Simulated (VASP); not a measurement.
# Tb2GeO (I4/mcm) in VASP: single point with PBE

Aim: the single point of Tb2GeO with PBE.

All numbers are computed with VASP 6.6.1; they aren't measurements. Logs are shortened: lines on timing, memory, paths and dates and some standing lists are left out, and cuts for length are marked.

## Step 1: The cell of the first run

Symmetry: I4/mcm, No. 140, tetragonal system. The conventional cell has a = 7.423 Å, b = 7.423 Å, c = 5.986 Å, α = 90.00°, β = 90.00°, γ = 90.00°. Within 2.9 Å of Tb (site symmetry m2m) lie 2 O at 2.22 Å. Within 3.9 Å of Ge (site symmetry 422) lie 2 Ge at 2.99 Å and 8 Tb at 3.18 Å and 4 O at 3.71 Å. O (site symmetry -42m) has 4 Tb at 2.22 Å and 2 O at 2.99 Å within 3.0 Å.

## Step 2: Single point, PBE

INCAR reads:

```
ALGO = Normal
EDIFF = 1E-6
ENCUT = 600
GGA = PE
GGA_COMPAT = False
ISIF = 2
ISMEAR = 0
LASPH = True
LCHARG = False
LMAXMIX = 6
LREAL = False
LWAVE = False
NBANDS = 48
NELM = 200
PREC = Accurate
SIGMA = 0.2
```

KPOINTS reads:

```
k-points
0
Gamma
  6 6 6
```

POSCAR reads:

```
Tb2GeO
1.0
    0.0000000000      0.0000000000      5.9863982376
   -3.7117219121      3.7117219121      2.9931991188
   -3.7117219121     -3.7117219121      2.9931991188
Tb Ge O
4 2 2
Direct
    0.1564412512      0.5000000000      0.1871174977
    0.8435587488      0.5000000000      0.8128825023
    0.3435587488      0.8128825023      0.5000000000
    0.6564412512      0.1871174977      0.5000000000
    0.7500000000      1.0000000000      1.0000000000
    0.2500000000      0.0000000000      1.0000000000
    0.2500000000      0.5000000000      0.5000000000
    0.7500000000      0.5000000000      0.5000000000
```

Potentials or basis: VASP PAW PBE potentials, release 64 (Tb_3, Ge_d, O), 4f in core.

Launch:

```
> cat potpaw_PBE.64/Tb_3/POTCAR potpaw_PBE.64/Ge_d/POTCAR potpaw_PBE.64/O/POTCAR > POTCAR
> mpirun -np 1 vasp_std > vasp.out
```

OUTCAR:

```text
EDIFF = 1E-6
   ENCUT = 600
   GGA = PE
   ISIF = 2
   ISMEAR = 0
   LASPH = True
   LREAL = False
   NELM = 200
   PREC = Accurate

 ion  position               nearest neighbor table
   1  0.156  0.500  0.187-   7 2.22   8 2.22   5 3.18   6 3.18   5 3.18   6 3.18   2 3.28   2 3.58
                             2 3.58   3 3.79   4 3.79   4 3.79   3 3.79
   2  0.844  0.500  0.813-   8 2.22   7 2.22   5 3.18   6 3.18   6 3.18   5 3.18   1 3.28   1 3.58
                             1 3.58   4 3.79   3 3.79   3 3.79   4 3.79
   3  0.344  0.813  0.500-   7 2.22   8 2.22   6 3.18   5 3.18   6 3.18   5 3.18   4 3.28   4 3.58
                             4 3.58   1 3.79   2 3.79   2 3.79   1 3.79
   4  0.656  0.187  0.500-   8 2.22   7 2.22   6 3.18   5 3.18   6 3.18   5 3.18   3 3.28   3 3.58
                             3 3.58   2 3.79   1 3.79   1 3.79   2 3.79
   5  0.750  0.000  0.000-   3 3.18   2 3.18   4 3.18   1 3.18   3 3.18   1 3.18   2 3.18   4 3.18

   6  0.250  0.000  0.000-   2 3.18   3 3.18   1 3.18   4 3.18   3 3.18   4 3.18   2 3.18   1 3.18

   7  0.250  0.500  0.500-   1 2.22   3 2.22   2 2.22   4 2.22
   8  0.750  0.500  0.500-   2 2.22   4 2.22   3 2.22   1 2.22

  LATTYP: Found a body centered tetragonal cell.
 ALAT       =     7.4234438242
 C/A-ratio  =     0.8064179348

  Lattice vectors:

 A1 = (  -3.7117219121,   3.7117219121,  -2.9931991188)
 A2 = (   3.7117219121,  -3.7117219121,  -2.9931991188)
 A3 = (  -3.7117219121,  -3.7117219121,   2.9931991188)

Analysis of symmetry for initial positions (statically):
=====================================================================
 Subroutine PRICEL returns:
 Original cell was already a primitive cell.

 Routine SETGRP: Setting up the symmetry group for a
 body centered tetragonal supercell.

 Subroutine GETGRP returns: Found 16 space group operations
 (whereof  8 operations were pure point group operations)
 out of a pool of 16 trial point group operations.

The static configuration has the point symmetry C_4h.
 The point group associated with its full space group is D_4h.

Analysis of symmetry for dynamics (positions and initial velocities):
=====================================================================
 Subroutine PRICEL returns:
 Original cell was already a primitive cell.

 Routine SETGRP: Setting up the symmetry group for a
 body centered tetragonal supercell.

 Subroutine GETGRP returns: Found 16 space group operations
 (whereof  8 operations were pure point group operations)
 out of a pool of 16 trial point group operations.

The dynamic configuration has the point symmetry C_4h.
 The point group associated with its full space group is D_4h.

 Subroutine INISYM returns: Found 16 space group operations
 (whereof  8 operations are pure point group operations),
 and found     1 'primitive' translations

----------------------------------------------------------------------------------------

                                     Primitive cell

  volume of cell :     164.9478

  direct lattice vectors                    reciprocal lattice vectors
     0.000000000  0.000000000  5.986398238     0.134708368  0.000000000  0.167045352
    -3.711721912  3.711721912  2.993199119    -0.134708368  0.134708368  0.000000000
    -3.711721912 -3.711721912  2.993199119    -0.134708368 -0.134708368  0.000000000

  length of vectors
     5.986398238  6.042598784  6.042598784     0.214593788  0.190506401  0.190506401

  position of ions in fractional coordinates (direct lattice)
     0.156441251  0.500000000  0.187117498
     0.843558749  0.500000000  0.812882502
     0.343558749  0.812882502  0.500000000
     0.656441251  0.187117498  0.500000000
     0.750000000  0.000000000  0.000000000
     0.250000000  0.000000000  0.000000000
     0.250000000  0.500000000  0.500000000
     0.750000000  0.500000000  0.500000000

  ion indices of the primitive-cell ions
   primitive index   ion index
                 1           1
                 2           2
                 3           3
                 4           4
                 5           5
                 6           6
                 7           7
                 8           8

----------------------------------------------------------------------------------------

 KPOINTS: k-points

Automatic generation of k-mesh.
 Grid dimensions read from file:
 generate k-points for:    6    6    6

 Generating k-lattice:

  Cartesian coordinates                     Fractional coordinates (reciprocal lattice)
     0.022451395  0.000000000  0.027840892     0.166666667  0.000000000  0.000000000
    -0.022451395  0.022451395  0.000000000     0.000000000  0.166666667  0.000000000
    -0.022451395 -0.022451395  0.000000000     0.000000000  0.000000000  0.166666667

  Length of vectors
     0.035765631  0.031751067  0.031751067

  Shift w.r.t. Gamma in fractional coordinates (k-lattice)
     0.000000000  0.000000000  0.000000000

 Subroutine IBZKPT returns following result:
 ===========================================

 Found     30 irreducible k-points:

 Following reciprocal coordinates:
            Coordinates               Weight
  0.000000  0.000000  0.000000      1.000000
  0.166667  0.000000  0.000000      8.000000
  0.333333  0.000000  0.000000      8.000000
  0.500000  0.000000  0.000000      4.000000
  0.000000  0.166667  0.000000      4.000000
  0.333333  0.166667  0.000000      8.000000
[... 16 lines left out ...]
  0.333333  0.500000  0.166667      8.000000
  0.333333 -0.333333  0.166667      4.000000
 [... further k-points ...]
   k-points           NKPTS =     30   k-points in BZ     NKDIM =     30   number of bands    NBANDS=     48
   number of dos      NEDOS =    301   number of ions     NIONS =      8
   total plane-waves  NPLWV = 110592
   dimension x,y,z NGX =    48 NGY =   48 NGZ =   48
   dimension x,y,z NGXF=    96 NGYF=   96 NGZF=   96
   ions per type =               4   2   2
   NGX,Y,Z   is equivalent  to a cutoff of  13.33, 13.21, 13.21 a.u.
   NGXF,Y,Z  is equivalent  to a cutoff of  26.66, 26.41, 26.41 a.u.
 SYSTEM =  unknown system
   PREC   = accura    normal or accurate (medium, high low for compatibility)
   ISTART =      0    job   : 0-new  1-cont  2-samecut
   ICHARG =      2    charge: 1-file 2-atom 10-const
   ISPIN  =      1    spin polarized calculation?
   LNONCOLLINEAR =      F non collinear calculations
   LSORBIT =      F    spin-orbit coupling
   LASPH  =      T    aspherical Exc in radial PAW
   ENCUT  =  600.0 eV  44.10 Ry    6.64 a.u.  11.96 12.07 12.07*2*pi/ulx,y,z
   NELM   =    200;   NELMIN=  2; NELMDL= -5     # of ELM steps
   EDIFF  = 0.1E-05   stopping-criterion for ELM
   LREAL  =      F    real-space projection
   EDIFFG = 0.1E-04   stopping-criterion for IOM
   NSW    =      0    number of steps for IOM
   IBRION =     -1    ionic relax: 0-MD 1-quasi-New 2-CG
   NFREE  =      0    steps in history (QN), initial steepest desc. (CG)
   ISIF   =      2    stress and relaxation
   ISYM   =      2    0-nonsym 1-usesym 2-fastsym
   POTIM  = 0.5000    time-step for ionic-motion
   TEBEG  =    0.0;   TEEND  =   0.0 temperature during run
   PSTRESS=    0.0 pullay stress
   NELECT =      76.0000    total number of electrons
   NUPDOWN=      -1.0000    fix difference up-down
   EMIN   =  10.00;   EMAX   =-10.00  energy-range for DOS
   EFERMI =   0.00;   METHOD = LEGACY
   ISMEAR =     0;   SIGMA  =   0.20  broadening in eV -4-tet -1-fermi 0-gaus
   EFERMI_NEDOS =   21; number of points for ismear=-14 and -15
   IALGO  =     38    algorithm
   IMIX   =      4    mixing-type and parameters
     AMIX     =   0.40;   BMIX     =  1.00
     AMIX_MAG =   1.60;   BMIX_MAG =  1.00
  volume/ion in A,a.u.               =      20.62       139.14
  Fermi-wavevector in a.u.,A,eV,Ry     =   1.264437  2.389440 21.753008  1.598801
  Thomas-Fermi vector in A             =   2.397742
   LORBIT       =      0    0 simple, 1 ext, 2 COOP (PROOUT), +10 PAW based schemes
   GGA     = PE    functional components
   LHFCALC =     F    Hartree Fock is set to
   AEXX    =    0.0000 exact exchange contribution
   IVDW    =     0    specifies the selected vdW correction
   LEPSILON=     F    determine dielectric tensor
   LRPA    =     F    only Hartree local field effects (RPA)
 non-spin polarized calculation
 Gauss-broadening in eV      SIGMA  =   0.20
  energy-cutoff  :      600.00
  volume of cell :      164.95
 maximum number of plane-waves:      5540
   NGX = 23   NGY = 25   NGZ = 25

 number of electron      76.0000014 magnetization

 Free energy of the ion-electron system (eV)
  ---------------------------------------------------
  ext. energy  EPLUGINS =         0.00000000
  ---------------------------------------------------
  free energy    TOTEN  =       -52.06713500 eV

  energy without entropy =      -51.97405624  energy(sigma->0) =      -52.02059562

 E-fermi :   5.0344     XC(G=0): -10.5891

 val. band max:        5.0309106437   @ k =   0.3333  -0.3333   0.1667
 cond. band min:       5.0400997978   @ k =  -0.3333   0.3333  -0.0000
 fundamental gap:      0.0091891541
 Fermi energy:         5.0343652837

 k-point     1 :       0.0000    0.0000    0.0000
  band No.  band energies     occupation
      1     -19.1971      2.00000
      2     -19.0912      2.00000
      3     -19.0490      2.00000
      4     -19.0490      2.00000
      5     -19.0102      2.00000
      6     -19.0102      2.00000
[... 40 lines left out ...]
     47       8.2520      0.00000
     48       8.6472      0.00000

 k-point     2 :       0.1667    0.0000    0.0000
  band No.  band energies     occupation
      1     -19.1779      2.00000
      2     -19.0853      2.00000
      3     -19.0480      2.00000
      4     -19.0457      2.00000
      5     -19.0231      2.00000
      6     -19.0132      2.00000
[... 40 lines left out ...]
     47       8.1245      0.00000
     48       8.3496      0.00000

 k-point     3 :       0.3333    0.0000    0.0000
  band No.  band energies     occupation
      1     -19.1487      2.00000
      2     -19.1021      2.00000
      3     -19.0688      2.00000
      4     -19.0389      2.00000
      5     -19.0369      2.00000
      6     -19.0229      2.00000
[... 40 lines left out ...]
     47       8.1263      0.00000
     48       8.2459      0.00000

 k-point     4 :       0.5000    0.0000    0.0000
  band No.  band energies     occupation
      1     -19.1364      2.00000
      2     -19.1364      2.00000
      3     -19.0459      2.00000
      4     -19.0459      2.00000
      5     -19.0322      2.00000
      6     -19.0322      2.00000
[... 958 lines left out ...]
     47       8.1998      0.00000
     48       8.4214      0.00000

 k-point    23 :       0.3333    0.5000    0.1667
  band No.  band energies     occupation
      1     -19.1742      2.00000
      2     -19.0814      2.00000
      3     -19.0690      2.00000
      4     -19.0453      2.00000
      5     -19.0241      2.00000
      6     -19.0225      2.00000
[... 40 lines left out ...]
     47       8.1506      0.00000
     48       8.5030      0.00000

 k-point    24 :       0.3333   -0.3333    0.1667
  band No.  band energies     occupation
      1     -19.1955      2.00000
      2     -19.0690      2.00000
      3     -19.0683      2.00000
      4     -19.0470      2.00000
      5     -19.0246      2.00000
      6     -19.0226      2.00000
[... 40 lines left out ...]
     47       8.3098      0.00000
     48       8.3522      0.00000

 [... further k-points ...]

------------------------ aborting loop because EDIFF is reached ----------------------------------------

  FORCE on cell =-STRESS in cart. coord.  units (eV):
  Direction    XX          YY          ZZ          XY          YZ          ZX
  --------------------------------------------------------------------------------------
  -------------------------------------------------------------------------------------
  Total        0.6529482      0.6529482      1.5146377      0.0000000      0.0000000     -0.0000000
  in kB        6.3422426      6.3422426     14.7120396      0.0000000      0.0000000     -0.0000000
  external PRESSURE =       9.1321749 kB  Pullay stress =       0.0000000 kB

 VOLUME and BASIS-vectors are now :
 -----------------------------------------------------------------------------
  energy-cutoff  :      600.00
  volume of cell :      164.95
      direct lattice vectors                 reciprocal lattice vectors
     0.000000000  0.000000000  5.986398238     0.134708368  0.000000000  0.167045352
    -3.711721912  3.711721912  2.993199119    -0.134708368  0.134708368  0.000000000
    -3.711721912 -3.711721912  2.993199119    -0.134708368 -0.134708368  0.000000000

 POSITION                                       TOTAL-FORCE (eV/Angst)
 -----------------------------------------------------------------------------------
     -2.55039      1.16133      2.99320         0.147107      0.147107      0.000000
     -4.87305     -1.16133      8.97960        -0.147107     -0.147107     -0.000000
     -4.87305      1.16133      5.98640        -0.147107      0.147107     -0.000000
     -2.55039     -1.16133      5.98640         0.147107     -0.147107      0.000000
      0.00000      0.00000      4.48980        -0.000000      0.000000     -0.000000
      0.00000      0.00000      1.49660        -0.000000      0.000000     -0.000000
     -3.71172      0.00000      4.48980        -0.000000      0.000000     -0.000000
     -3.71172      0.00000      7.48300        -0.000000      0.000000     -0.000000
 -----------------------------------------------------------------------------------
    total drift:                                0.000000      0.000000     -0.000000

  FREE ENERGIE OF THE ION-ELECTRON SYSTEM (eV)
  ---------------------------------------------------
  free  energy   TOTEN  =       -52.0671349973 eV

  energy  without entropy=      -51.9740562385  energy(sigma->0) =      -52.02059562
```

Run time: 2.5 min. Hardware: 1 thread of Intel Xeon 6975P-C (Granite Rapids), shared host; peak memory 0.49 GiB.

What came out:

- Free energy: -52.0671 eV
- Pressure: 0.9 GPa
- Largest force: 0.208 eV/Å
- Band gap on the k mesh: zero (bands 38 and 39 overlap by 0.19 eV)

Forces in eV/Å, atoms in the order of the input:
```
Tb   0.147  0.147  0.000
Tb  -0.147 -0.147  0.000
Tb  -0.147  0.147  0.000
Tb   0.147 -0.147  0.000
Ge   0.000  0.000  0.000
Ge   0.000  0.000  0.000
O    0.000  0.000  0.000
O    0.000  0.000  0.000
```

Stress tensor (GPa, compression positive):
```
0.63 0.00 0.00
0.00 0.63 0.00
0.00 0.00 1.47
```

Caveat: spin-orbit coupling is left out, which moves the levels of the heavy elements; the 4f electrons are frozen in the core, so they carry no moment and show no levels; the run has no spin polarisation.
